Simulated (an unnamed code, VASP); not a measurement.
**ZnO in VASP and in the unnamed code**

The input INCAR:

```
ALGO = Normal
EDIFF = 1E-6
ENCUT = 520
GGA = CA
ISIF = 2
ISMEAR = 0
LASPH = T
LCHARG = F
LREAL = F
LWAVE = F
NBANDS = 26
NELM = 100
PREC = Accurate
SIGMA = 0.05
```

KPOINTS

```
k-points
0
Gamma
  12 12 6
```

Contents of POSCAR:

```
ZnO
1.0
    3.2308276147      0.0000000000      0.0000000000
   -1.6154138073      2.7979787896      0.0000000000
    0.0000000000      0.0000000000      5.0148906235
Zn O
2 2
Direct
    0.3333333333      0.6666666667      0.0018514197
    0.6666666667      0.3333333333      0.5018514197
    0.3333333333      0.6666666667      0.3350338920
    0.6666666667      0.3333333333      0.8350338920
```

Input for the unnamed code:

```yaml
crystal:
  lattice:
    - [3.2308276147, 0.0, 0.0]
    - [-1.6154138073, 2.7979787896, 0.0]
    - [0.0, 0.0, 5.0148906235]
  atoms:
    - { symbol: Zn, position: [0.3333333333, 0.6666666667, 0.0018514197] }
    - { symbol: Zn, position: [0.6666666667, 0.3333333333, 0.5018514197] }
    - { symbol: O, position: [0.3333333333, 0.6666666667, 0.335033892] }
    - { symbol: O, position: [0.6666666667, 0.3333333333, 0.835033892] }
basis:
  ecutwfc: 520.0
kpoints:
  mp_grid: { grid: [12, 12, 6] }
hamiltonian:
  xc: lda
  pseudopotentials: { kind: paw, paw: { folder: soft_1 } }
scf:
  occupations: { method: gaussian, width: 0.05 }
output:
  forces: true
  stress: true
  eigenvalues: true
```

Alike in both runs: task single point; functional LDA; k mesh 12 × 12 × 6; occupations gaussian, width 0.05 eV; no spin polarisation.

|  | VASP | unnamed code |
| --- | --- | --- |
| version | VASP 6.6.1 | unnamed code |
| potentials or method | VASP PAW LDA potentials, release 64 (Zn, O), cutoff 520 eV | scalar-relativistic, plane waves, PAW |
| valence electrons in the cell | 36 | 36 |

|  | VASP | unnamed code | unnamed code less VASP |
| --- | --- | --- | --- |
| gap on the k mesh at the Fermi level (eV) | 0.99 | 0.97 | -0.022 |
| least direct gap on the mesh (eV) | 1.01 | 1.00 | -0.017 |
| pressure (GPa) | 13.8 | 12.3 | -1.46 |
| traceless stress, the component that is largest in VASP (GPa) | 44.64 | 42.61 | -2.023 |
| rms of the force components (eV/Å) | 3.021 | 2.890 | -0.1316 |

LDA's correlation is that of Perdew and Zunger in VASP and of Perdew and Wang (1992) in the unnamed code. Atom by atom the forces differ by 0.132 eV/Å (rms over components).

Cost of the runs:

- unnamed code: 23 s of wall time on 1 thread of an Arm Neoverse N1, started by `dft run input.yaml --threads 1 --pin off --max-ram 2048MiB --backend cpu --events-out ev --progress --plain --runs-dir out`.

Each run was timed once on a host shared with other jobs, which can slow it. A run may also have computed things that aren't shown. The unnamed code was a development build.
